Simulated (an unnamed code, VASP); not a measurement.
## One calculation of Si3Ru4, two programs

```xyz
7
Lattice="-2.8861 2.8861 2.8861 2.8861 -2.8861 2.8861 2.8861 2.8861 -2.8861" Properties=species:S:1:pos:R:3 pbc="T T T"
Si    2.8861    0.0000    0.0000
Si    0.0000    2.8861    0.0000
Si    0.0000    0.0000    2.8861
Ru    1.4431    1.4431    1.4431
Ru    1.4431    1.4431   -1.4431
Ru    1.4431   -1.4431    1.4431
Ru   -1.4431    1.4431    1.4431
```

Alike in both runs: task single point; functional PBE; k mesh 4 × 4 × 4; occupations gaussian, width 0.1 eV; no spin polarisation.

|  | VASP | unnamed code |
| --- | --- | --- |
| version | VASP 6.6.1 | unnamed code |
| potentials or method | VASP PAW PBE potentials, release 64 (Si, Ru_pv), cutoff 500 eV | scalar-relativistic, plane waves, PAW |
| valence electrons in the cell | 68 | 76 |

```tsv
	VASP	unnamed code	unnamed code less VASP
gap on the k mesh at the Fermi level (eV)	none	none	-
pressure (GPa)	-0.3	-0.3	-0.02
```

A gap of «none» marks a metal or a gap that the smearing closes. The functional is the same, so the differences come from potentials, cutoffs and numerics. VASP's potentials hold 68 valence electrons a cell and the unnamed code's 76, so a difference there can come from the potentials and not from the codes.

The k mesh is coarse, so the values compare programs but aren't converged.

How long it took:

- unnamed code: 1.2 s of wall time on 1 thread of an Intel Xeon Gold 6455B (Sapphire Rapids), started by `dft run input.yaml --threads 1 --pin off --max-ram 2560MiB --backend cpu --events-out ev --progress --plain --runs-dir out`.

Each time is that of a single run on a host shared with other jobs, which can slow it. A time includes anything else that the run computed. The unnamed code was a development build.
